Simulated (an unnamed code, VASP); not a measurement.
**One calculation of BH12C3N, two programs**

```
B H C N
1.0
     4.49825    2.59707    1.92908
    -4.49825    2.59707    1.92908
     0.00000   -5.19414    1.92908
B H C N
1 12 3 1
Direct
  0.92251 0.92251 0.92251
  0.27545 0.54331 0.27545
  0.27545 0.27545 0.54331
  0.54331 0.27545 0.27545
  0.39722 0.86346 0.59576
  0.59576 0.39722 0.86346
  0.86346 0.59576 0.39722
  0.59576 0.86346 0.39722
  0.86346 0.39722 0.59576
  0.39722 0.59576 0.86346
  0.05915 0.05915 0.83422
  0.83422 0.05915 0.05915
  0.05915 0.83422 0.05915
  0.46473 0.73358 0.46473
  0.46473 0.46473 0.73358
  0.73358 0.46473 0.46473
  0.64326 0.64326 0.64326
```

Alike in both runs: task relaxation of cell and atoms; functional PBEsol; k mesh 6 × 6 × 6; occupations gaussian, width 0.02 eV; no spin polarisation.

```csv
,VASP,unnamed code
version,VASP 6.6.1,unnamed code
potentials or method,"VASP PAW PBE potentials, release 64 (B, H, C, N)","scalar-relativistic, plane waves, PAW"
plane-wave cutoff (eV),600,420
valence electrons in the cell,32,32
```

|  | VASP | unnamed code | unnamed code less VASP |
| --- | --- | --- | --- |
| gap on the k mesh at the Fermi level, each at its own relaxed structure (eV) | 6.20 | 6.08 | -0.127 |
| relaxed volume (Å³/atom) | 7.89 | 8.20 | +0.315 |
| relaxed length of the cell vector where the two differ most in proportion (Å) | 5.536 | 5.629 | +0.0930 |

VASP's potentials were made for PBE, not for PBEsol.

Run times:

|  | VASP | unnamed code |
| --- | --- | --- |
| wall time | not given | 27 s |
| run on | 1 core | 4 threads |
| processor | AMD EPYC 9R45 (Zen 5) | Intel Xeon Platinum 8375C (Ice Lake) |
| launch command | `mpirun -np 1 vasp_std > vasp.out` | `dft run input.yaml --threads 4 --pin off --max-ram 10240MiB --backend cpu --events-out ev --progress --plain --runs-dir out` |

Each run was timed once on a shared host, so it is rough. The unnamed code's time covers its whole relaxation, of 10 steps. The unnamed code was a development build. These times show the scale of the cost.
